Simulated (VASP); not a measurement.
## PtCl5: single point with PBE

The system is PtCl5.

```
Pt Cl
1.0
     6.09635    0.00000    0.00000
    -2.92483    5.95454    0.00000
    -0.14047   -3.32257    8.40956
Pt Cl
2 10
Direct
  0.89344 0.77745 0.27635
  0.10656 0.22255 0.72365
  0.24790 0.18731 0.45515
  0.75210 0.81269 0.54485
  0.12329 0.61827 0.35255
  0.87671 0.38173 0.64745
  0.69257 0.99432 0.25183
  0.30743 0.00568 0.74817
  0.54584 0.41557 0.16637
  0.45416 0.58443 0.83363
  0.07785 0.81505 0.06369
  0.92215 0.18495 0.93631
```

```yaml
Program: VASP 6.6.1
Task: single point
Functional: PBE
Potentials_or_basis: VASP PAW PBE potentials, release 64 (Pt, Cl)
Cutoff: 520 eV
k_mesh: 4 × 3 × 2, shifted
Occupations: fermi-dirac, width 0.0203 eV
Spin: no spin polarisation
Dipole_correction: no
k_mesh_for_the_DOS: 6 × 5 × 3
Occupations_for_the_DOS: gaussian
Further_INCAR_settings: ALGO = Normal; EDIFF = 1e-06
```

```json
{"Valence electrons inside the program's atomic spheres": "Pt 9.11; Cl 5.02, 5.03 (each value once)"}
```

Levels at points of the mesh, in eV from the Fermi level:
```csv
k point,band 43,band 44,band 45,band 46,band 47,band 48
"(0.00, 0.00, 0.00)",-0.29,-0.16,-0.01,-0.01,1.15,1.62
"(0.50, 0.00, 0.00)",-0.38,-0.20,-0.08,0.01,1.03,1.41
```

Wall time 19 min on 1 thread of Intel(R) Xeon(R) Processor (Emerald Rapids), on a shared host, peak memory 0.74 GiB.

Caveat: the k points lie up to 0.37 Å⁻¹ apart; spin-orbit coupling is left out, which moves the levels of the heavy elements.
